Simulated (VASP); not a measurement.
# Si3F in VASP: single point with PBE

Aim: the single point of Si3F with PBE.

Program: VASP 6.6.1. These are calculated values, not measurements. Logs are shortened: lines on timing, memory, paths and dates and some standing lists are left out, and cuts for length are marked.

## 1. The cell of the first run

The cell holds a slab with vacuum, 8 atoms: a = 3.868 Å, b = 3.868 Å, c = 24.326 Å, α = 90.00°, β = 90.00°, γ = 120.00°.

## 2. Single point, PBE

INCAR

```
SYSTEM = Si3F
PREC = Accurate ; ENCUT = 520
EDIFF = 1E-6 ; ISMEAR = 0
SIGMA = 0.03 ; LREAL = .FALSE.
LASPH = .TRUE. ; NELM = 120
ALGO = Normal ; ISIF = 2
LWAVE = .FALSE. ; LCHARG = .TRUE.
LDIPOL = .TRUE. ; IDIPOL = 3
DIPOL = 0.5 0.5 0.500 ; GGA = PE
LELF = .TRUE. ; LVHAR = .TRUE.
LVACPOTAV = .TRUE. ; NBANDS = 29
GGA_COMPAT = .FALSE. ; NELMDL = -8
```

KPOINTS

```
regular mesh
0
G
  9 9 1
  0 0 0
```

POSCAR

```
Si3F
1.0
    3.8678263321     -0.0000000290      0.0000000000
   -1.9339131409      3.3496358756      0.0000000000
    0.0000000000      0.0000000000     24.3256835179
Si F
6 2
Direct
    0.0000000000      0.0000000000      0.3553588205
    0.6666666667      0.3333333333      0.3864884074
    0.6666666667      0.3333333333      0.4837780061
    0.3333333333      0.6666666667      0.5162216782
    0.3333333333      0.6666666667      0.6135119826
    0.0000000000      0.0000000000      0.6446413182
    0.0000000000      0.0000000000      0.7112593968
    0.0000000000      0.0000000000      0.2887403902
```

Potentials or basis: VASP PAW PBE potentials, release 64 (Si, F).

Launch:

```sh
$ cat potpaw_PBE.64/Si/POTCAR potpaw_PBE.64/F/POTCAR > POTCAR
$ mpirun -np 1 vasp_std > vasp.out
```

OUTCAR:

```text
SYSTEM = Si3F
   PREC = Accurate
   ENCUT = 520
   EDIFF = 1E-6
   ISMEAR = 0
   LREAL = .FALSE.
   LASPH = .TRUE.
   NELM = 120
   ISIF = 2
   GGA = PE
   NELMDL = -8

 ion  position               nearest neighbor table
   1  0.000  0.000  0.355-   8 1.62   2 2.36   2 2.36   2 2.36
   2  0.667  0.333  0.386-   1 2.36   1 2.36   1 2.36   3 2.37
   3  0.667  0.333  0.484-   2 2.37   4 2.37   4 2.37   4 2.37
   4  0.333  0.667  0.516-   5 2.37   3 2.37   3 2.37   3 2.37
   5  0.333  0.667  0.614-   6 2.36   6 2.36   6 2.36   4 2.37
   6  0.000  0.000  0.645-   7 1.62   5 2.36   5 2.36   5 2.36
   7  0.000  0.000  0.711-   6 1.62
   8  0.000  0.000  0.289-   1 1.62

  LATTYP: Found a hexagonal cell.
 ALAT       =     3.8678263321
 C/A-ratio  =     6.2892388203

  Lattice vectors:

 A1 = (   3.8678263321,  -0.0000000290,   0.0000000000)
 A2 = (  -1.9339131409,   3.3496358756,   0.0000000000)
 A3 = (   0.0000000000,   0.0000000000,  24.3256835179)

Analysis of symmetry for initial positions (statically):
=====================================================================
 Subroutine PRICEL returns:
 Original cell was already a primitive cell.

 Routine SETGRP: Setting up the symmetry group for a
 hexagonal supercell.

 Subroutine GETGRP returns: Found 12 space group operations
 (whereof 12 operations were pure point group operations)
 out of a pool of 24 trial point group operations.

The static configuration has the point symmetry D_3d.

Analysis of symmetry for dynamics (positions and initial velocities):
=====================================================================
 Subroutine PRICEL returns:
 Original cell was already a primitive cell.

 Routine SETGRP: Setting up the symmetry group for a
 hexagonal supercell.

 Subroutine GETGRP returns: Found 12 space group operations
 (whereof 12 operations were pure point group operations)
 out of a pool of 24 trial point group operations.

The dynamic configuration has the point symmetry D_3d.

 Subroutine INISYM returns: Found 12 space group operations
 (whereof 12 operations are pure point group operations),
 and found     1 'primitive' translations

----------------------------------------------------------------------------------------

                                     Primitive cell

  volume of cell :     315.1589

  direct lattice vectors                    reciprocal lattice vectors
     3.867826332 -0.000000029  0.000000000     0.258543150  0.149269955  0.000000000
    -1.933913141  3.349635876  0.000000000     0.000000002  0.298539913  0.000000000
     0.000000000  0.000000000 24.325683518     0.000000000  0.000000000  0.041108814

  length of vectors
     3.867826332  3.867826332 24.325683518     0.298539913  0.298539913  0.041108814

  position of ions in fractional coordinates (direct lattice)
     0.000000000  0.000000000  0.355358821
     0.666666667  0.333333333  0.386488407
     0.666666667  0.333333333  0.483778006
     0.333333333  0.666666667  0.516221678
     0.333333333  0.666666667  0.613511983
     0.000000000  0.000000000  0.644641318
     0.000000000  0.000000000  0.711259397
     0.000000000  0.000000000  0.288740390

  ion indices of the primitive-cell ions
   primitive index   ion index
                 1           1
                 2           2
                 3           3
                 4           4
                 5           5
                 6           6
                 7           7
                 8           8

----------------------------------------------------------------------------------------

 KPOINTS: regular mesh

Automatic generation of k-mesh.
 Grid dimensions read from file:
 generate k-points for:    9    9    1

 Generating k-lattice:

  Cartesian coordinates                     Fractional coordinates (reciprocal lattice)
     0.028727017  0.016585551  0.000000000     0.111111111  0.000000000  0.000000000
     0.000000000  0.033171101  0.000000000     0.000000000  0.111111111  0.000000000
     0.000000000  0.000000000  0.041108814     0.000000000  0.000000000  1.000000000

  Length of vectors
     0.033171101  0.033171101  0.041108814

  Shift w.r.t. Gamma in fractional coordinates (k-lattice)
     0.000000000  0.000000000  0.000000000

 Subroutine IBZKPT returns following result:
 ===========================================

 Found     12 irreducible k-points:

 Following reciprocal coordinates:
            Coordinates               Weight
  0.000000  0.000000  0.000000      1.000000
  0.111111  0.000000  0.000000      6.000000
  0.222222  0.000000  0.000000      6.000000
  0.333333  0.000000  0.000000      6.000000
  0.444444  0.000000  0.000000      6.000000
  0.111111  0.111111  0.000000      6.000000
  0.222222  0.111111  0.000000     12.000000
  0.333333  0.111111  0.000000     12.000000
  0.444444  0.111111  0.000000      6.000000
  0.222222  0.222222  0.000000      6.000000
  0.333333  0.222222  0.000000     12.000000
  0.333333  0.333333  0.000000      2.000000
   k-points           NKPTS =     12   k-points in BZ     NKDIM =     12   number of bands    NBANDS=     29
   number of dos      NEDOS =    301   number of ions     NIONS =      8
   total plane-waves  NPLWV = 172800
   dimension x,y,z NGX =    30 NGY =   30 NGZ =  192
   dimension x,y,z NGXF=    60 NGYF=   60 NGZF=  384
   ions per type =               6   2
   NGX,Y,Z   is equivalent  to a cutoff of  12.89, 12.89, 13.12 a.u.
   NGXF,Y,Z  is equivalent  to a cutoff of  25.79, 25.79, 26.24 a.u.
 SYSTEM =  Si3F
   PREC   = accura    normal or accurate (medium, high low for compatibility)
   ISTART =      0    job   : 0-new  1-cont  2-samecut
   ICHARG =      2    charge: 1-file 2-atom 10-const
   ISPIN  =      1    spin polarized calculation?
   LNONCOLLINEAR =      F non collinear calculations
   LSORBIT =      F    spin-orbit coupling
   LASPH  =      T    aspherical Exc in radial PAW
   ENCUT  =  520.0 eV  38.22 Ry    6.18 a.u.   7.19  7.19 45.23*2*pi/ulx,y,z
   NELM   =    120;   NELMIN=  2; NELMDL= -8     # of ELM steps
   EDIFF  = 0.1E-05   stopping-criterion for ELM
   LREAL  =      F    real-space projection
   EDIFFG = 0.1E-04   stopping-criterion for IOM
   NSW    =      0    number of steps for IOM
   IBRION =     -1    ionic relax: 0-MD 1-quasi-New 2-CG
   NFREE  =      0    steps in history (QN), initial steepest desc. (CG)
   ISIF   =      2    stress and relaxation
   ISYM   =      2    0-nonsym 1-usesym 2-fastsym
   POTIM  = 0.5000    time-step for ionic-motion
   TEBEG  =    0.0;   TEEND  =   0.0 temperature during run
   PSTRESS=    0.0 pullay stress
   NELECT =      38.0000    total number of electrons
   NUPDOWN=      -1.0000    fix difference up-down
   EMIN   =  10.00;   EMAX   =-10.00  energy-range for DOS
   EFERMI =   0.00;   METHOD = LEGACY
   ISMEAR =     0;   SIGMA  =   0.03  broadening in eV -4-tet -1-fermi 0-gaus
   EFERMI_NEDOS =   21; number of points for ismear=-14 and -15
   IALGO  =     38    algorithm
   IMIX   =      4    mixing-type and parameters
     AMIX     =   0.40;   BMIX     =  1.00
     AMIX_MAG =   1.60;   BMIX_MAG =  1.00
  volume/ion in A,a.u.               =      39.39       265.85
  Fermi-wavevector in a.u.,A,eV,Ry     =   0.808772  1.528358  8.899738  0.654112
  Thomas-Fermi vector in A             =   1.917640
   LORBIT       =      0    0 simple, 1 ext, 2 COOP (PROOUT), +10 PAW based schemes
   GGA     = PE    functional components
   LHFCALC =     F    Hartree Fock is set to
   AEXX    =    0.0000 exact exchange contribution
   IVDW    =     0    specifies the selected vdW correction
   LEPSILON=     F    determine dielectric tensor
   LRPA    =     F    only Hartree local field effects (RPA)
 non-spin polarized calculation
 Gauss-broadening in eV      SIGMA  =   0.03
  energy-cutoff  :      520.00
  volume of cell :      315.16
 maximum number of plane-waves:      8535
 NGX is ok and might be reduce to    30
   NGX = 15   NGY = 15   NGZ = 91

 number of electron      37.9999996 magnetization

 dipolmoment           0.000000      0.000000      0.000008 electrons x Angstroem

 Free energy of the ion-electron system (eV)
  ---------------------------------------------------
  ext. energy  EPLUGINS =         0.00000000
  ---------------------------------------------------
  free energy    TOTEN  =       -43.06837783 eV

  energy without entropy =      -43.06837783  energy(sigma->0) =      -43.06837783

 E-fermi :  -1.2664     XC(G=0):  -4.6500

 val. band max:       -1.4178983558   @ k =   0.0000   0.0000   0.0000
 cond. band min:      -0.5032180343   @ k =   0.4444   0.0000   0.0000
 fundamental gap:      0.9146803215
 Fermi energy:        -1.2664498977

 k-point     1 :       0.0000    0.0000    0.0000
  band No.  band energies     occupation
      1     -25.8737      2.00000
      2     -25.8734      2.00000
      3     -12.9872      2.00000
      4     -12.1930      2.00000
      5     -11.3445      2.00000
      6      -8.5463      2.00000
[... 21 lines left out ...]
     28       2.2397      0.00000
     29       2.2397      0.00000

 k-point     2 :       0.1111    0.0000    0.0000
  band No.  band energies     occupation
      1     -25.8712      2.00000
      2     -25.8710      2.00000
      3     -12.8488      2.00000
      4     -12.0631      2.00000
      5     -11.2173      2.00000
      6      -8.5338      2.00000
[... 21 lines left out ...]
     28       2.8828      0.00000
     29       2.8924      0.00000

 k-point     3 :       0.2222    0.0000    0.0000
  band No.  band energies     occupation
      1     -25.8645      2.00000
      2     -25.8643      2.00000
      3     -12.4407      2.00000
      4     -11.6831      2.00000
      5     -10.8485      2.00000
      6      -8.5366      2.00000
[... 254 lines left out ...]
      5      -9.6577      2.00000
      6      -9.3056      2.00000
[... 21 lines left out ...]
     28       4.6820      0.00000
     29       4.8244      0.00000

 k-point    12 :       0.3333    0.3333    0.0000
  band No.  band energies     occupation
      1     -25.8485      2.00000
      2     -25.8482      2.00000
      3     -10.0584      2.00000
      4     -10.0582      2.00000
      5      -9.6248      2.00000
      6      -9.6148      2.00000
[... 21 lines left out ...]
     28       4.6442      0.00000
     29       4.6516      0.00000

------------------------ aborting loop because EDIFF is reached ----------------------------------------

  FORCE on cell =-STRESS in cart. coord.  units (eV):
  Direction    XX          YY          ZZ          XY          YZ          ZX
  --------------------------------------------------------------------------------------
  -------------------------------------------------------------------------------------
  Total        0.7486633      0.7486633      0.5506402      0.0000000      0.0000000      0.0000000
  in kB        3.8059887      3.8059887      2.7992962      0.0000000      0.0000000      0.0000000
  external PRESSURE =       3.4704245 kB  Pullay stress =       0.0000000 kB

 VOLUME and BASIS-vectors are now :
 -----------------------------------------------------------------------------
  energy-cutoff  :      520.00
  volume of cell :      315.16
      direct lattice vectors                 reciprocal lattice vectors
     3.867826332 -0.000000029  0.000000000     0.258543150  0.149269955  0.000000000
    -1.933913141  3.349635876  0.000000000     0.000000002  0.298539913  0.000000000
     0.000000000  0.000000000 24.325683518     0.000000000  0.000000000  0.041108814

 POSITION                                       TOTAL-FORCE (eV/Angst)
 -----------------------------------------------------------------------------------
      0.00000      0.00000      8.64435         0.000000      0.000000      0.212339
      1.93391      1.11655      9.40159        -0.000000      0.000000      0.000604
      1.93391      1.11655     11.76823         0.000000      0.000000      0.001631
      0.00000      2.23309     12.55745         0.000000      0.000000     -0.001631
      0.00000      2.23309     14.92410         0.000000     -0.000000     -0.000604
      0.00000      0.00000     15.68134         0.000000      0.000000     -0.212339
      0.00000      0.00000     17.30187        -0.000000     -0.000000      0.209199
      0.00000      0.00000      7.02381         0.000000      0.000000     -0.209199
 -----------------------------------------------------------------------------------
    total drift:                                0.000000      0.000000      0.010295

  FREE ENERGIE OF THE ION-ELECTRON SYSTEM (eV)
  ---------------------------------------------------
  free  energy   TOTEN  =       -43.0683778267 eV

  energy  without entropy=      -43.0683778267  energy(sigma->0) =      -43.06837783

 vacuum level on the upper side and lower side of the slab         5.186         5.186
```

Run time: 3.7 min. Hardware: 1 thread of Intel Xeon 8481C, shared host; peak memory 0.45 GiB.

What came out:

```
Free energy            : -43.0684 eV
Largest force          : 0.212 eV/Å
Band gap on the k mesh : 0.91 eV (least direct gap 1.31 eV)
```

Forces on the atoms (eV/Å):
```
Si   0.000  0.000  0.212
Si   0.000  0.000  0.001
Si   0.000  0.000  0.002
Si   0.000  0.000 -0.002
Si   0.000  0.000 -0.001
Si   0.000  0.000 -0.212
F    0.000  0.000  0.209
F    0.000  0.000 -0.209
```
